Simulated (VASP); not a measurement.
# Cs (R-3m) in VASP: single point with LDA

Aim: the single point of Cs with LDA.

Everything below comes from runs of VASP 6.6.1. Logs are shortened: lines on timing, memory, paths and dates and some standing lists are left out, and cuts for length are marked.

## (1) The cell of the first run

The structure is trigonal, space group R-3m (No. 166). The conventional cell has a = 5.472 Å, b = 5.472 Å, c = 14.225 Å, α = 90.00°, β = 90.00°, γ = 120.00°.

## (2) Single point, LDA (equal xy, yz and zx shear strains of +4 %)

INCAR

```
SYSTEM = Cs
PREC = Accurate ; ENCUT = 520
EDIFF = 1E-6 ; ISMEAR = -1
SIGMA = 0.08 ; LREAL = .FALSE.
LASPH = .TRUE. ; NELM = 60
ALGO = Normal ; ISIF = 2
LWAVE = .FALSE. ; LCHARG = .TRUE.
LELF = .TRUE. ; LVHAR = .TRUE.
NBANDS = 10
```

KPOINTS

```
regular mesh
0
G
  8 8 8
  0 0 0
```

POSCAR

```
Cs
1.0
    0.1579334296      4.0273024548      4.0273024548
    4.0273024548      0.1579334296      4.0273024548
    4.0273024548      4.0273024548      0.1579334296
Cs
1
Direct
    0.0000000000      0.0000000000      0.0000000000
```

Potentials or basis: VASP PAW LDA potentials, release 64 (Cs_sv).

Command:

```console
$ cat potpaw_LDA.64/Cs_sv/POTCAR > POTCAR
$ mpirun -np 1 vasp_std > vasp.out
```

OUTCAR:

```text
SYSTEM = Cs
   PREC = Accurate
   ENCUT = 520
   EDIFF = 1E-6
   ISMEAR = -1
   LREAL = .FALSE.
   LASPH = .TRUE.
   NELM = 60
   ISIF = 2

 ion  position               nearest neighbor table
   1  0.000  0.000  0.000-

  LATTYP: Found a trigonal (rhomboedric) cell.
 ALAT       =     5.6976550521
 COS(alpha) =     0.5388013830

  Lattice vectors:

 A1 = (   0.1579334296,   4.0273024548,   4.0273024548)
 A2 = (   4.0273024548,   0.1579334296,   4.0273024548)
 A3 = (   4.0273024548,   4.0273024548,   0.1579334296)

Analysis of symmetry for initial positions (statically):
=====================================================================
 Subroutine PRICEL returns:
 Original cell was already a primitive cell.

 Routine SETGRP: Setting up the symmetry group for a
 trigonal (rhombohedral) supercell.

 Subroutine GETGRP returns: Found 12 space group operations
 (whereof 12 operations were pure point group operations)
 out of a pool of 12 trial point group operations.

The static configuration has the point symmetry D_3d.

Analysis of symmetry for dynamics (positions and initial velocities):
=====================================================================
 Subroutine PRICEL returns:
 Original cell was already a primitive cell.

 Routine SETGRP: Setting up the symmetry group for a
 trigonal (rhombohedral) supercell.

 Subroutine GETGRP returns: Found 12 space group operations
 (whereof 12 operations were pure point group operations)
 out of a pool of 12 trial point group operations.

The dynamic configuration has the point symmetry D_3d.

 Subroutine INISYM returns: Found 12 space group operations
 (whereof 12 operations are pure point group operations),
 and found     1 'primitive' translations

----------------------------------------------------------------------------------------

                                     Primitive cell

  volume of cell :     122.9583

  direct lattice vectors                    reciprocal lattice vectors
     0.157933430  4.027302455  4.027302455    -0.131705035  0.126735034  0.126735034
     4.027302455  0.157933430  4.027302455     0.126735034 -0.131705035  0.126735034
     4.027302455  4.027302455  0.157933430     0.126735034  0.126735034 -0.131705035

  length of vectors
     5.697655052  5.697655052  5.697655052     0.222417972  0.222417972  0.222417972

  position of ions in fractional coordinates (direct lattice)
     0.000000000  0.000000000  0.000000000

  ion indices of the primitive-cell ions
   primitive index   ion index
                 1           1

----------------------------------------------------------------------------------------

 KPOINTS: regular mesh

Automatic generation of k-mesh.
 Grid dimensions read from file:
 generate k-points for:    8    8    8

 Generating k-lattice:

  Cartesian coordinates                     Fractional coordinates (reciprocal lattice)
    -0.016463129  0.015841879  0.015841879     0.125000000  0.000000000  0.000000000
     0.015841879 -0.016463129  0.015841879     0.000000000  0.125000000  0.000000000
     0.015841879  0.015841879 -0.016463129     0.000000000  0.000000000  0.125000000

  Length of vectors
     0.027802246  0.027802246  0.027802246

  Shift w.r.t. Gamma in fractional coordinates (k-lattice)
     0.000000000  0.000000000  0.000000000

 Subroutine IBZKPT returns following result:
 ===========================================

 Found     65 irreducible k-points:

 Following reciprocal coordinates:
            Coordinates               Weight
  0.000000  0.000000  0.000000      1.000000
  0.125000 -0.000000 -0.000000      6.000000
  0.250000 -0.000000 -0.000000      6.000000
  0.375000  0.000000  0.000000      6.000000
  0.500000 -0.000000 -0.000000      3.000000
  0.125000  0.125000 -0.000000      6.000000
[... 16 lines left out ...]
  0.250000  0.125000  0.125000      6.000000
  0.375000  0.125000  0.125000      6.000000
 [... further k-points ...]
   k-points           NKPTS =     65   k-points in BZ     NKDIM =     65   number of bands    NBANDS=     10
   number of dos      NEDOS =    301   number of ions     NIONS =      1
   total plane-waves  NPLWV =  74088
   dimension x,y,z NGX =    42 NGY =   42 NGZ =   42
   dimension x,y,z NGXF=    84 NGYF=   84 NGZF=   84
   ions per type =               1
   NGX,Y,Z   is equivalent  to a cutoff of  12.25, 12.25, 12.25 a.u.
   NGXF,Y,Z  is equivalent  to a cutoff of  24.51, 24.51, 24.51 a.u.
 SYSTEM =  Cs
   PREC   = accura    normal or accurate (medium, high low for compatibility)
   ISTART =      0    job   : 0-new  1-cont  2-samecut
   ICHARG =      2    charge: 1-file 2-atom 10-const
   ISPIN  =      1    spin polarized calculation?
   LNONCOLLINEAR =      F non collinear calculations
   LSORBIT =      F    spin-orbit coupling
   LASPH  =      T    aspherical Exc in radial PAW
   ENCUT  =  520.0 eV  38.22 Ry    6.18 a.u.  10.59 10.59 10.59*2*pi/ulx,y,z
   NELM   =     60;   NELMIN=  2; NELMDL= -5     # of ELM steps
   EDIFF  = 0.1E-05   stopping-criterion for ELM
   LREAL  =      F    real-space projection
   EDIFFG = 0.1E-04   stopping-criterion for IOM
   NSW    =      0    number of steps for IOM
   IBRION =     -1    ionic relax: 0-MD 1-quasi-New 2-CG
   NFREE  =      0    steps in history (QN), initial steepest desc. (CG)
   ISIF   =      2    stress and relaxation
   ISYM   =      2    0-nonsym 1-usesym 2-fastsym
   POTIM  = 0.5000    time-step for ionic-motion
   TEBEG  =    0.0;   TEEND  =   0.0 temperature during run
   PSTRESS=    0.0 pullay stress
   NELECT =       9.0000    total number of electrons
   NUPDOWN=      -1.0000    fix difference up-down
   EMIN   =  10.00;   EMAX   =-10.00  energy-range for DOS
   EFERMI =   0.00;   METHOD = LEGACY
   ISMEAR =    -1;   SIGMA  =   0.08  broadening in eV -4-tet -1-fermi 0-gaus
   EFERMI_NEDOS =   21; number of points for ismear=-14 and -15
   IALGO  =     38    algorithm
   IMIX   =      4    mixing-type and parameters
     AMIX     =   0.40;   BMIX     =  1.00
     AMIX_MAG =   1.60;   BMIX_MAG =  1.00
  volume/ion in A,a.u.               =     122.96       829.76
  Fermi-wavevector in a.u.,A,eV,Ry     =   0.684809  1.294102  6.380643  0.468964
  Thomas-Fermi vector in A             =   1.764570
   LORBIT       =      0    0 simple, 1 ext, 2 COOP (PROOUT), +10 PAW based schemes
   GGA     = CA    functional components
   LHFCALC =     F    Hartree Fock is set to
   AEXX    =    0.0000 exact exchange contribution
   IVDW    =     0    specifies the selected vdW correction
   LEPSILON=     F    determine dielectric tensor
   LRPA    =     F    only Hartree local field effects (RPA)
 non-spin polarized calculation
  energy-cutoff  :      520.00
  volume of cell :      122.96
 maximum number of plane-waves:      3327
   NGX = 21   NGY = 21   NGZ = 21

 number of electron       8.9999999 magnetization

 Free energy of the ion-electron system (eV)
  ---------------------------------------------------
  ext. energy  EPLUGINS =         0.00000000
  ---------------------------------------------------
  free energy    TOTEN  =        -0.96413634 eV

  energy without entropy =       -0.93580538  energy(sigma->0) =       -0.94997086

 E-fermi :   0.1170     XC(G=0):  -5.3719

 val. band max:        0.0876689843   @ k =  -0.2500   0.2500   0.1250
 cond. band min:       0.1266917096   @ k =   0.5000  -0.0000  -0.0000
 fundamental gap:      0.0390227253
 Fermi energy:         0.1169907119

 k-point     1 :       0.0000    0.0000    0.0000
  band No.  band energies     occupation
      1     -23.7346      2.00000
      2     -10.4878      2.00000
      3     -10.4753      2.00000
      4     -10.4753      2.00000
      5      -1.4863      2.00000
      6       2.2647      0.00000
      7       2.5757      0.00000
      8       2.5757      0.00000
      9       3.4974      0.00000
     10       3.4974      0.00000

 k-point     2 :       0.1250   -0.0000   -0.0000
  band No.  band energies     occupation
      1     -23.7339      2.00000
      2     -10.4952      2.00000
      3     -10.4877      2.00000
      4     -10.4784      2.00000
      5      -1.3284      2.00000
      6       2.2377      0.00000
      7       2.3929      0.00000
      8       2.6660      0.00000
      9       3.3432      0.00000
     10       3.3802      0.00000

 k-point     3 :       0.2500   -0.0000   -0.0000
  band No.  band energies     occupation
      1     -23.7321      2.00000
      2     -10.5369      2.00000
      3     -10.4930      2.00000
      4     -10.4858      2.00000
      5      -0.8884      1.99999
      6       1.7661      0.00000
      7       2.3919      0.00000
      8       2.7131      0.00000
      9       3.3137      0.00000
     10       3.4283      0.00000

 k-point     4 :       0.3750    0.0000    0.0000
  band No.  band energies     occupation
      1     -23.7303      2.00000
      2     -10.5786      2.00000
      3     -10.4974      2.00000
      4     -10.4932      2.00000
      5      -0.2827      1.98656
      6       1.2739      0.00000
      7       2.2556      0.00000
      8       2.5584      0.00000
      9       3.7237      0.00000
     10       3.9502      0.00000

 k-point     5 :       0.5000   -0.0000   -0.0000
  band No.  band energies     occupation
      1     -23.7296      2.00000
      2     -10.5956      2.00000
      3     -10.4992      2.00000
      4     -10.4962      2.00000
      5       0.1267      0.93944
      6       0.9547      0.00006
      7       2.1831      0.00000
      8       2.4841      0.00000
      9       3.9859      0.00000
     10       4.3728      0.00000

 k-point     6 :       0.1250    0.1250   -0.0000
  band No.  band energies     occupation
      1     -23.7337      2.00000
      2     -10.4973      2.00000
      3     -10.4886      2.00000
      4     -10.4811      2.00000
      5      -1.2820      2.00000
      6       2.1270      0.00000
      7       2.4947      0.00000
      8       2.6724      0.00000
      9       3.0626      0.00000
     10       3.5803      0.00000
[... 183 lines left out ...]
 k-point    21 :       0.5000    0.5000   -0.0000
  band No.  band energies     occupation
      1     -23.7285      2.00000
      2     -10.5872      2.00000
      3     -10.5246      2.00000
      4     -10.5146      2.00000
      5       0.4542      0.02911
      6       1.1822      0.00000
      7       1.5078      0.00000
      8       3.7803      0.00000
      9       3.9592      0.00000
     10       4.1488      0.00000

 k-point    22 :       0.1250    0.1250    0.1250
  band No.  band energies     occupation
      1     -23.7341      2.00000
      2     -10.5018      2.00000
      3     -10.4769      2.00000
      4     -10.4769      2.00000
      5      -1.3467      2.00000
      6       2.0428      0.00000
      7       2.6135      0.00000
      8       2.6135      0.00000
      9       3.4418      0.00000
     10       3.4418      0.00000

 k-point    23 :       0.2500    0.1250    0.1250
  band No.  band energies     occupation
      1     -23.7332      2.00000
      2     -10.5150      2.00000
      3     -10.4921      2.00000
      4     -10.4792      2.00000
      5      -1.1037      2.00000
      6       1.8850      0.00000
      7       2.4096      0.00000
      8       2.7832      0.00000
      9       3.1293      0.00000
     10       3.5762      0.00000

 k-point    24 :       0.3750    0.1250    0.1250
  band No.  band energies     occupation
      1     -23.7314      2.00000
      2     -10.5467      2.00000
      3     -10.5070      2.00000
      4     -10.4866      2.00000
      5      -0.6021      1.99975
      6       1.6028      0.00000
      7       2.0822      0.00000
      8       2.7900      0.00000
      9       3.2528      0.00000
     10       3.8503      0.00000

 [... further k-points ...]

------------------------ aborting loop because EDIFF is reached ----------------------------------------

  FORCE on cell =-STRESS in cart. coord.  units (eV):
  Direction    XX          YY          ZZ          XY          YZ          ZX
  --------------------------------------------------------------------------------------
  -------------------------------------------------------------------------------------
  Total       -0.3028242     -0.3028242     -0.3028242     -0.0262842     -0.0262842     -0.0262842
  in kB       -3.9458761     -3.9458761     -3.9458761     -0.3424897     -0.3424897     -0.3424897
  external PRESSURE =      -3.9458761 kB  Pullay stress =       0.0000000 kB

 VOLUME and BASIS-vectors are now :
 -----------------------------------------------------------------------------
  energy-cutoff  :      520.00
  volume of cell :      122.96
      direct lattice vectors                 reciprocal lattice vectors
     0.157933430  4.027302455  4.027302455    -0.131705035  0.126735034  0.126735034
     4.027302455  0.157933430  4.027302455     0.126735034 -0.131705035  0.126735034
     4.027302455  4.027302455  0.157933430     0.126735034  0.126735034 -0.131705035

 POSITION                                       TOTAL-FORCE (eV/Angst)
 -----------------------------------------------------------------------------------
      0.00000      0.00000      0.00000         0.000000      0.000000      0.000000
 -----------------------------------------------------------------------------------
    total drift:                                0.000000     -0.000000     -0.000000

  FREE ENERGIE OF THE ION-ELECTRON SYSTEM (eV)
  ---------------------------------------------------
  free  energy   TOTEN  =        -0.9641363414 eV

  energy  without entropy=       -0.9358053794  energy(sigma->0) =       -0.94997086
```

Run time: 83 s. Hardware: 1 thread of Intel Xeon Platinum 8259CL at 2.50GHz (Skylake/Cascade Lake), shared host; peak memory 0.24 GiB.

What came out:

| Quantity | Value |
| --- | --- |
| Free energy | -0.9641 eV |
| Pressure | -0.4 GPa |
| Band gap on the k mesh | zero (an odd number of electrons rules out a gap without spin polarisation) |

Levels at points of the mesh, in eV from the Fermi level:
```
           k point  band 1  band 2  band 3  band 4  band 5  band 6  band 7  band 8  band 9  band 10
(0.00, 0.00, 0.00)  -23.85  -10.60  -10.59  -10.59   -1.60    2.15    2.46    2.46    3.38     3.38
(0.50, 0.00, 0.00)  -23.85  -10.71  -10.62  -10.61    0.01    0.84    2.07    2.37    3.87     4.26
(0.50, 0.50, 0.00)  -23.85  -10.70  -10.64  -10.63    0.34    1.07    1.39    3.66    3.84     4.03
(0.50, 0.50, 0.50)  -23.85  -10.70  -10.60  -10.60   -0.15    0.66    2.32    2.32    4.06     4.07
```

Caveat: the cell differs from its parent crystal (equal xy, yz and zx shear strains of +4 %); spin-orbit coupling is left out, which moves the levels of the heavy elements.

The gap in the log of VASP goes by the Fermi energy; the results here count the filled bands.